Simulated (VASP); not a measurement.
# Si16C16F (a cell with a defect) in VASP: single point with PBE

Aim: the single point of Si16C16F (a cell with a defect) with PBE.

Program: VASP 6.6.1. These are calculated values, not measurements. Logs are shortened: lines on timing, memory, paths and dates and some standing lists are left out, and cuts for length are marked.

## (1) The cell of the first run

The cell holds a defect, 33 atoms: a = 7.586 Å, b = 7.586 Å, c = 7.586 Å, α = 109.47°, β = 109.47°, γ = 109.47°.

## (2) Single point, PBE

INCAR reads:

```
ALGO = Normal
EDIFF = 1E-6
ENCUT = 520
GGA = PE
GGA_COMPAT = F
ISIF = 2
ISMEAR = -1
LASPH = T
LCHARG = F
LREAL = Auto
LWAVE = F
NBANDS = 90
NELECT = 136.0
NELM = 120
PREC = Accurate
SIGMA = 0.01
```

KPOINTS reads:

```
k-points
0
Gamma
  1 1 1
```

POSCAR reads:

```
Si16C16F
1.0
   -4.3797050000      4.3797050000     -4.3797050000
    4.3797050000      4.3797050000      4.3797050000
    4.3797050000     -4.3797050000     -4.3797050000
Si C F
16 16 1
Direct
   -0.0047964418      0.0022437584      0.7510999028
    0.0007183132      0.2525674674      0.5007618093
   -0.0943318100      0.4975604521      0.2454570570
    0.0007303003      0.7528889503      0.0023213892
    0.2450564593     -0.0019937416      0.4942851174
    0.2605342141      0.2325472834      0.2495678362
    0.2636322538      0.5003738836     -0.0208565417
    0.2458936161      0.7450773511      0.7468339763
    0.4944386665     -0.0063579625      0.2478841611
    0.4854904611      0.2438105991     -0.0076335050
    0.4959491564      0.4992521186      0.7412099673
    0.5202901794      0.7677197437      0.5164027029
    0.7458442977      0.0005988988     -0.0040726487
    0.7463506104      0.2465784796      0.7489261263
    0.7458005733      0.4986734266      0.4989386271
    0.7441659883      0.7513698982      0.2474104991
   -0.0012820498      0.0031394809      0.0010165068
   -0.0002143980      0.2518040599      0.7507826440
   -0.0042253987      0.4990256193      0.5031254388
   -0.0069463583      0.7576030806      0.2488395908
    0.2396401127     -0.0050341290      0.7445542565
    0.2465387509      0.2487184639      0.4956271027
    0.3243044908      0.5028277019      0.2511758212
    0.2466034813      0.7463337143     -0.0022850854
    0.4957390966     -0.0009069104      0.4983835669
    0.5043294012      0.2430288113      0.2477419141
    0.5063482586      0.4990106640     -0.0103814070
    0.4966658713      0.7500065644      0.7481283557
    0.7471096798      0.0005217246      0.2492551439
    0.7217707585      0.2347437784     -0.0163263279
    0.7492218083      0.5004255994      0.7483175237
    0.7524352668      0.7506926836      0.4997233832
    0.0924851103      0.4566065523      0.1807061206
```

Potentials or basis: VASP PAW PBE potentials, release 64 (Si, C, F).

Started as:

```console
cat potpaw_PBE.64/Si/POTCAR potpaw_PBE.64/C/POTCAR potpaw_PBE.64/F/POTCAR > POTCAR
mpirun -np 1 vasp_gam > vasp.out
```

OUTCAR:

```text
EDIFF = 1E-6
   ENCUT = 520
   GGA = PE
   ISIF = 2
   ISMEAR = -1
   LASPH = T
   LREAL = Auto
   NELECT = 136.0
   NELM = 120
   PREC = Accurate

 ion  position               nearest neighbor table
   1  0.995  0.002  0.751-  18 1.88  17 1.88  32 1.89  21 1.89  12 2.94  10 3.04  14 3.05  13 3.06
                             6 3.10   7 3.10   4 3.10   2 3.10  15 3.12  16 3.12   5 3.14   8 3.15
   2  0.001  0.253  0.501-  19 1.88  22 1.89  18 1.90  29 1.91   7 2.97   8 3.05  11 3.07   5 3.09
                             1 3.10  15 3.10  16 3.10  14 3.11  13 3.13   9 3.14
   3  0.906  0.498  0.245-  33 1.73  19 1.84  20 1.85  30 1.88  15 2.59  16 2.60  10 2.63
   4  0.001  0.753  0.002-  20 1.88  24 1.89  17 1.91  31 1.92   6 2.97   5 3.05   9 3.06   1 3.10
                             8 3.10  16 3.11  13 3.11  15 3.12  11 3.13  14 3.14
   5  0.245  0.998  0.494-  20 1.87  25 1.89  22 1.89  21 1.92   6 2.97   4 3.05   9 3.07  10 3.09
                             2 3.09  16 3.10  11 3.10  14 3.11   8 3.13  12 3.14   1 3.14
   6  0.261  0.233  0.250-  26 1.83  22 1.87  17 1.88  23 1.94  33 2.53   9 2.93   5 2.97   4 2.97
                            10 2.99  15 3.01  11 3.05   1 3.10
   7  0.264  0.500  0.979-  27 1.82  24 1.87  18 1.89  23 1.95  33 2.35  11 2.91   8 2.96   2 2.97
                            10 2.97  16 2.98   9 3.06   1 3.10
   8  0.246  0.745  0.747-  19 1.87  28 1.89  24 1.90  21 1.92   7 2.96   2 3.05  11 3.07  10 3.09
                            13 3.10  15 3.10   4 3.10   9 3.10   5 3.13  12 3.13   1 3.15
   9  0.494  0.994  0.248-  26 1.87  25 1.88  24 1.88  29 1.90   6 2.93  16 3.05   4 3.06   7 3.06
                            12 3.07   5 3.07  14 3.10   8 3.10  13 3.12  15 3.13  10 3.13   2 3.14
  10  0.485  0.244  0.992-  30 1.84  21 1.88  26 1.90  27 1.90   3 2.63   7 2.97   6 2.99   1 3.04
                             5 3.09   8 3.09  13 3.12  14 3.12   9 3.13  15 3.14  11 3.14  16 3.14
  11  0.496  0.499  0.741-  27 1.86  28 1.88  22 1.89  31 1.90   7 2.91  15 3.05   6 3.05  12 3.06
                             2 3.07   8 3.07   5 3.10  13 3.11  14 3.12   4 3.13  16 3.14  10 3.14
  12  0.520  0.768  0.516-  32 1.85  28 1.87  25 1.87  23 1.90   1 2.94  14 2.97  13 2.97  16 3.06
                            11 3.06  15 3.07   9 3.07   8 3.13   5 3.14
  13  0.746  0.001  0.996-  30 1.87  28 1.89  17 1.90  29 1.92  12 2.97  14 3.05   1 3.06   8 3.10
                            16 3.10  11 3.11   4 3.11   9 3.12  10 3.12   2 3.13
  14  0.746  0.247  0.749-  30 1.88  25 1.89  18 1.90  31 1.92  12 2.97  13 3.05   1 3.05   9 3.10
                             5 3.11  15 3.11   2 3.11  11 3.12  10 3.12   4 3.14
  15  0.746  0.499  0.499-  31 1.88  19 1.89  32 1.89  26 1.89   3 2.59   6 3.01  11 3.05  12 3.07
                             8 3.10   2 3.10  14 3.11   4 3.12   1 3.12  16 3.12   9 3.13  10 3.14
  16  0.744  0.751  0.247-  20 1.87  29 1.88  27 1.90  32 1.90   3 2.60   7 2.98   9 3.05  12 3.06
                            13 3.10   5 3.10   2 3.10   4 3.11   1 3.12  15 3.12  11 3.14  10 3.14
  17  0.999  0.003  0.001-   6 1.88   1 1.88  13 1.90   4 1.91
  18  1.000  0.252  0.751-   1 1.88   7 1.89   2 1.90  14 1.90
  19  0.996  0.499  0.503-   3 1.84   8 1.87   2 1.88  15 1.89
  20  0.993  0.758  0.249-   3 1.85   5 1.87  16 1.87   4 1.88
  21  0.240  0.995  0.745-  10 1.88   1 1.89   8 1.92   5 1.92
  22  0.247  0.249  0.496-   6 1.87  11 1.89   2 1.89   5 1.89
[... 9 lines left out ...]
  32  0.752  0.751  0.500-  12 1.85   1 1.89  15 1.89  16 1.90
  33  0.092  0.457  0.181-  23 1.53   3 1.73   7 2.35   6 2.53

  LATTYP: Found a body centered cubic cell.
 ALAT       =     8.7594100000

  Lattice vectors:

 A1 = (  -4.3797050000,   4.3797050000,  -4.3797050000)
 A2 = (   4.3797050000,   4.3797050000,   4.3797050000)
 A3 = (   4.3797050000,  -4.3797050000,  -4.3797050000)

Analysis of symmetry for initial positions (statically):
=====================================================================
 Subroutine PRICEL returns:
 Original cell was already a primitive cell.

 Routine SETGRP: Setting up the symmetry group for a
 body centered cubic supercell.

 Subroutine GETGRP returns: Found  1 space group operations
 (whereof  1 operations were pure point group operations)
 out of a pool of 48 trial point group operations.

The static configuration has the point symmetry C_1 .

Analysis of symmetry for dynamics (positions and initial velocities):
=====================================================================
 Subroutine PRICEL returns:
 Original cell was already a primitive cell.

 Routine SETGRP: Setting up the symmetry group for a
 body centered cubic supercell.

 Subroutine GETGRP returns: Found  1 space group operations
 (whereof  1 operations were pure point group operations)
 out of a pool of 48 trial point group operations.

[... 92 lines left out ...]

 KPOINTS: k-points

Automatic generation of k-mesh.
 Grid dimensions read from file:
 generate k-points for:    1    1    1

 Generating k-lattice:

  Cartesian coordinates                     Fractional coordinates (reciprocal lattice)
     0.000000000  0.114162940 -0.114162940     1.000000000  0.000000000  0.000000000
     0.114162940  0.114162940  0.000000000     0.000000000  1.000000000  0.000000000
     0.114162940  0.000000000 -0.114162940     0.000000000  0.000000000  1.000000000

  Length of vectors
     0.161450778  0.161450778  0.161450778

  Shift w.r.t. Gamma in fractional coordinates (k-lattice)
     0.000000000  0.000000000  0.000000000

 Subroutine IBZKPT returns following result:
 ===========================================

 Found      1 irreducible k-points:

 Following reciprocal coordinates:
            Coordinates               Weight
  0.000000  0.000000  0.000000      1.000000
   k-points           NKPTS =      1   k-points in BZ     NKDIM =      1   number of bands    NBANDS=     90
   number of dos      NEDOS =    301   number of ions     NIONS =     33
   total plane-waves  NPLWV = 175616
   dimension x,y,z NGX =    56 NGY =   56 NGZ =   56
   dimension x,y,z NGXF=   112 NGYF=  112 NGZF=  112
   ions per type =              16  16   1
   NGX,Y,Z   is equivalent  to a cutoff of  12.27, 12.27, 12.27 a.u.
   NGXF,Y,Z  is equivalent  to a cutoff of  24.55, 24.55, 24.55 a.u.
 SYSTEM =  unknown system
   PREC   = accura    normal or accurate (medium, high low for compatibility)
   ISTART =      0    job   : 0-new  1-cont  2-samecut
   ICHARG =      2    charge: 1-file 2-atom 10-const
   ISPIN  =      1    spin polarized calculation?
   LNONCOLLINEAR =      F non collinear calculations
   LSORBIT =      F    spin-orbit coupling
   LASPH  =      T    aspherical Exc in radial PAW
   ENCUT  =  520.0 eV  38.22 Ry    6.18 a.u.  14.10 14.10 14.10*2*pi/ulx,y,z
   NELM   =    120;   NELMIN=  2; NELMDL= -5     # of ELM steps
   EDIFF  = 0.1E-05   stopping-criterion for ELM
   LREAL  =      T    real-space projection
   EDIFFG = 0.1E-04   stopping-criterion for IOM
   NSW    =      0    number of steps for IOM
   IBRION =     -1    ionic relax: 0-MD 1-quasi-New 2-CG
   NFREE  =      0    steps in history (QN), initial steepest desc. (CG)
   ISIF   =      2    stress and relaxation
   ISYM   =      2    0-nonsym 1-usesym 2-fastsym
   POTIM  = 0.5000    time-step for ionic-motion
   TEBEG  =    0.0;   TEEND  =   0.0 temperature during run
   PSTRESS=    0.0 pullay stress
   NELECT =     136.0000    total number of electrons
   NUPDOWN=      -1.0000    fix difference up-down
   EMIN   =  10.00;   EMAX   =-10.00  energy-range for DOS
   EFERMI =   0.00;   METHOD = LEGACY
   ISMEAR =    -1;   SIGMA  =   0.01  broadening in eV -4-tet -1-fermi 0-gaus
   EFERMI_NEDOS =   21; number of points for ismear=-14 and -15
   IALGO  =     38    algorithm
   IMIX   =      4    mixing-type and parameters
     AMIX     =   0.40;   BMIX     =  1.00
     AMIX_MAG =   1.60;   BMIX_MAG =  1.00
  volume/ion in A,a.u.               =      10.18        68.72
  Fermi-wavevector in a.u.,A,eV,Ry     =   1.210941  2.288346 19.951282  1.466378
  Thomas-Fermi vector in A             =   2.346472
   LORBIT       =      0    0 simple, 1 ext, 2 COOP (PROOUT), +10 PAW based schemes
   GGA     = PE    functional components
   LHFCALC =     F    Hartree Fock is set to
   AEXX    =    0.0000 exact exchange contribution
   IVDW    =     0    specifies the selected vdW correction
   LEPSILON=     F    determine dielectric tensor
   LRPA    =     F    only Hartree local field effects (RPA)
 non-spin polarized calculation
  energy-cutoff  :      520.00
  volume of cell :      336.04
 maximum number of plane-waves:      4475
   NGX = 29   NGY = 29   NGZ = 29

 number of electron     135.9999996 magnetization

 Free energy of the ion-electron system (eV)
  ---------------------------------------------------
  ext. energy  EPLUGINS =         0.00000000
  ---------------------------------------------------
  free energy    TOTEN  =      -228.81462535 eV

  energy without entropy =     -228.81462535  energy(sigma->0) =     -228.81462535

 E-fermi :   8.8869     XC(G=0): -11.4254

 val. band max:        8.6261953304   @ k =   0.0000   0.0000   0.0000
 cond. band min:       9.8444240500   @ k =   0.0000   0.0000   0.0000
 fundamental gap:      1.2182287196
 Fermi energy:         8.8869095932

 k-point     1 :       0.0000    0.0000    0.0000
  band No.  band energies     occupation
      1     -19.0309      2.00000
      2      -7.2218      2.00000
      3      -5.8812      2.00000
      4      -4.5829      2.00000
      5      -4.5555      2.00000
      6      -4.5116      2.00000
[... 72 lines left out ...]
     79      13.3200      0.00000
     80      13.4816      0.00000
 [bands above 80 left out]

------------------------ aborting loop because EDIFF is reached ----------------------------------------

  FORCE on cell =-STRESS in cart. coord.  units (eV):
  Direction    XX          YY          ZZ          XY          YZ          ZX
  --------------------------------------------------------------------------------------
  -------------------------------------------------------------------------------------
  Total       27.6470981     25.6590601     25.0313154     -8.5359818     -8.6935436      8.2330639
  in kB      131.8152225    122.3366989    119.3437516    -40.6976653    -41.4488850     39.2534197
  external PRESSURE =     124.4985577 kB  Pullay stress =       0.0000000 kB

 VOLUME and BASIS-vectors are now :
 -----------------------------------------------------------------------------
  energy-cutoff  :      520.00
  volume of cell :      336.04
      direct lattice vectors                 reciprocal lattice vectors
    -4.379705000  4.379705000 -4.379705000     0.000000000  0.114162940 -0.114162940
     4.379705000  4.379705000  4.379705000     0.114162940  0.114162940  0.000000000
     4.379705000 -4.379705000 -4.379705000     0.114162940  0.000000000 -0.114162940

 POSITION                                       TOTAL-FORCE (eV/Angst)
 -----------------------------------------------------------------------------------
     -1.05928      1.07893     -7.63847        -0.001967      0.001366      0.005554
      3.29621     -1.08387     -1.09016         0.003111      0.000807      0.005460
     -0.71236      5.07070     -2.86242         0.044720     -0.041020      0.040755
      3.30440      3.29046      3.28407        -0.008577     -0.001794      0.000781
      5.46252      3.27942      1.13287        -0.006259      0.002793      0.001042
      0.97046      1.06652     -1.21561        -0.005545      0.005430      0.000473
[... 25 lines left out ...]
      2.18101      4.39462     -2.19627         0.003242     -0.002253      0.010445
      2.38618      1.61342      0.80331         0.020947     -0.091156     -0.053041
 -----------------------------------------------------------------------------------
    total drift:                               -0.020096      0.018353     -0.061131

  FREE ENERGIE OF THE ION-ELECTRON SYSTEM (eV)
  ---------------------------------------------------
  free  energy   TOTEN  =      -228.8146253516 eV

  energy  without entropy=     -228.8146253516  energy(sigma->0) =     -228.81462535
```

Wall time 70 s (1 thread of Intel Xeon 8481C, shared host); peak memory 0.4 GiB.

Results:

- Free energy: -228.8146 eV
- Largest force: 0.108 eV/Å

Forces on the atoms (eV/Å):
```
Si  -0.002  0.001  0.006
Si   0.003  0.001  0.005
Si   0.045 -0.041  0.041
Si  -0.009 -0.002  0.001
Si  -0.006  0.003  0.001
Si  -0.006  0.005  0.000
Si  -0.001  0.002  0.002
Si  -0.001  0.000  0.007
Si  -0.002  0.005  0.003
Si   0.000  0.007 -0.001
Si   0.003 -0.001  0.003
Si  -0.001  0.004  0.000
Si   0.001  0.007  0.005
Si   0.006  0.007  0.001
Si  -0.003  0.003  0.003
Si  -0.007 -0.001 -0.004
C   -0.008  0.005 -0.004
C    0.009 -0.001  0.008
C   -0.002  0.007  0.002
C   -0.011  0.004 -0.004
C    0.003 -0.001  0.010
C    0.005  0.007 -0.004
C   -0.042  0.047 -0.048
C    0.010  0.007 -0.004
C   -0.006  0.007 -0.001
C    0.004  0.008 -0.002
C    0.006 -0.005  0.002
C   -0.007  0.003 -0.001
C   -0.008  0.002 -0.005
C    0.000  0.001  0.008
C    0.001  0.003  0.012
C    0.003 -0.002  0.010
F    0.021 -0.091 -0.053
```

Caveat: the k points lie up to 1.01 Å⁻¹ apart, too coarse for converged energies, forces and pressures; the cell carries a net charge on a neutralising background, which shifts energy and pressure; the cell is charged against a uniform background, so pressure and absolute levels hang on convention.
